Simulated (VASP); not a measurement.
Crystal: P.

```xyz
3
Lattice="4.4144 0.0000 0.0000 -2.2072 3.8230 0.0000 0.0000 0.0000 2.7060" Properties=species:S:1:pos:R:3 pbc="T T T"
P     0.0000    0.0000    0.0000
P     0.0000    2.5487    1.3530
P     2.2072    1.2743    1.3530
```

This isn't the form of P at room conditions, which is orthorhombic.

- Program: VASP 6.6.1
- Task: relaxation of cell and atoms
- Functional: BLYP
- Potentials or basis: VASP PAW PBE potentials, release 64 (P)
- Cutoff: 500 eV
- k mesh: 8 × 8 × 12
- Occupations: fermi-dirac, width 0.1 eV
- Spin: no spin polarisation

At the start: pressure 6.6 GPa; volume 15.22 Å³/atom.

Question: Where does the relaxation end?

Answer: Over 11 steps the energy falls by 55.5 meV/atom and the volume is 16.59 Å³/atom (+9.0 %); space group P6/mmm (No. 191, to 0.1 Å) before and after.

The path:
| step | energy change (eV) | largest force (eV/Å) | pressure (GPa) | volume (Å³) |
| --- | --- | --- | --- | --- |
| 1 | 0.0000 | 0.0000 | 6.60 | 45.67 |
| 2 | -0.1185 | 0.0000 | -0.57 | 49.92 |
| 3 | -0.1195 | 0.0000 | -1.24 | 50.41 |
| 4 | -0.1453 | 0.0000 | -0.87 | 50.05 |
| 5 | -0.1621 | 0.0000 | -0.11 | 49.61 |
| 6 | -0.1373 | 0.0000 | 2.59 | 48.62 |
| 7 | -0.1649 | 0.0000 | 0.26 | 49.44 |
| 8 | -0.1656 | 0.0000 | 0.62 | 49.29 |
| 9 | -0.1656 | 0.0000 | 0.56 | 49.31 |
| 10 | -0.1666 | 0.0000 | -0.11 | 49.84 |
| 11 | -0.1666 | 0.0000 | -0.03 | 49.77 |

Final structure:
```cif
data_structure
_symmetry_space_group_name_H-M 'P 1'
_symmetry_Int_Tables_number 1
_cell_length_a 4.7422
_cell_length_b 4.7422
_cell_length_c 2.5555
_cell_angle_alpha 90.000
_cell_angle_beta 90.000
_cell_angle_gamma 120.000
_cell_volume 49.77
loop_
_atom_site_label
_atom_site_type_symbol
_atom_site_fract_x
_atom_site_fract_y
_atom_site_fract_z
_atom_site_occupancy
P1 P 0.00000 0.00000 0.00000 1
P2 P 0.33333 0.66667 0.50000 1
P3 P 0.66667 0.33333 0.50000 1
```

Caveat: the PAW data sets were made with another functional, which shifts forces and pressure a little; an odd number of electrons without spin polarisation forces a metal; a magnetic or distorted state may lie lower.

The BLYP cell relaxation behind this (3 atoms in its input) took 4 min (wall time) on one MPI rank of Intel Xeon 8481C. The command was `mpirun -np 1 vasp_std > vasp.out`. The host was shared, so the time is rough.
